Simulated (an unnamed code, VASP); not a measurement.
# One calculation of Na2Bi, two programs

```
CELL_PARAMETERS angstrom
5.37264 0.00000 0.00000
-2.68632 4.65284 0.00000
0.00000 0.00000 3.39521
ATOMIC_POSITIONS crystal
Na 0.33333 0.66667 0.50000
Na 0.66667 0.33333 0.50000
Bi 0.00000 0.00000 0.00000
```

Alike in both runs: task relaxation of cell and atoms; functional PBE; k mesh 12 × 12 × 14; occupations gaussian, width 0.1 eV; no spin polarisation.

```csv
,VASP,unnamed code
version,VASP 6.6.1,unnamed code
potentials or method,"VASP PAW PBE potentials, release 64 (Na_pv, Bi_d)","scalar-relativistic, plane waves, PAW"
plane-wave cutoff (eV),500,420
valence electrons in the cell,29,33
```

The unnamed code gave:

| Item | Value |
| --- | --- |
| gap on the k mesh at the Fermi level, each at its own relaxed structure (eV) | none |
| relaxed volume (Å³/atom) | 28.31 |
| relaxed length of the cell vector where the two differ most in proportion (Å) | 5.303 |

What did VASP give for the same quantities?

gap on the k mesh at the Fermi level, each at its own relaxed structure (eV): none; relaxed volume (Å³/atom): 28.35; relaxed length of the cell vector where the two differ most in proportion (Å): 5.308.

A gap of «none» marks a metal or a gap that the smearing closes. VASP's potentials hold 29 valence electrons a cell and the unnamed code's 33, so a difference there can come from the potentials and not from the codes.

Spin-orbit coupling is off throughout.

Time and hardware:

|  | VASP | unnamed code |
| --- | --- | --- |
| wall time | not given | 71 s |
| run on | 1 core | 1 thread |
| processor | virtual AMD Turin | Intel Xeon Platinum 8488C (Sapphire Rapids) |
| launch command | `mpirun -np 1 vasp_std > vasp.out` | `dft run input.yaml --threads 1 --pin off --max-ram 2560MiB --backend cpu --events-out ev --progress --plain --runs-dir out` |

Each time is that of a single run on a shared host, so it is rough. The unnamed code's time covers its whole relaxation, of 5 steps. The unnamed code was a development build.
